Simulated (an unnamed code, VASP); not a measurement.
# One calculation of Ca3Ti, two programs

```
Ca Ti
1.0
     4.57558    0.00000    0.00000
     0.00000    4.57558    0.00000
     0.00000    0.00000    4.52855
Ca Ti
3 1
Direct
  0.00000 0.50000 0.50000
  0.50000 0.00000 0.50000
  0.50000 0.50000 0.00000
  0.00000 0.00000 0.00000
```

Alike in both runs: task single point; functional PBE; k mesh 4 × 4 × 4; occupations gaussian, width 0.1 eV; no spin polarisation.

```csv
,VASP,unnamed code
version,VASP 6.6.1,unnamed code
potentials or method,"VASP PAW PBE potentials, release 64 (Ca_sv, Ti_sv)","scalar-relativistic, plane waves, PAW"
plane-wave cutoff (eV),520,420
valence electrons in the cell,42,42
```

```tsv
	VASP	unnamed code	unnamed code less VASP
gap on the k mesh at the Fermi level (eV)	none	none	-
pressure (GPa)	14.3	14.2	-0.04
```

A gap of «none» marks a metal or a gap that the smearing closes.

Time and hardware:

|  | VASP | unnamed code |
| --- | --- | --- |
| wall time | not given | 6.8 s |
| run on | 1 core | 1 thread |
| processor | virtual AMD Turin | AMD EPYC (Zen 3) |
| launch command | `mpirun -np 1 vasp_std > vasp.out` | `dft run input.yaml --threads 1 --pin off --max-ram 2560MiB --backend cpu --events-out ev --progress --plain --runs-dir out` |

Each run was timed once on a host shared with other jobs, which can slow it. A time includes anything else that the run computed. The unnamed code was a development build. These times show the scale of the cost.
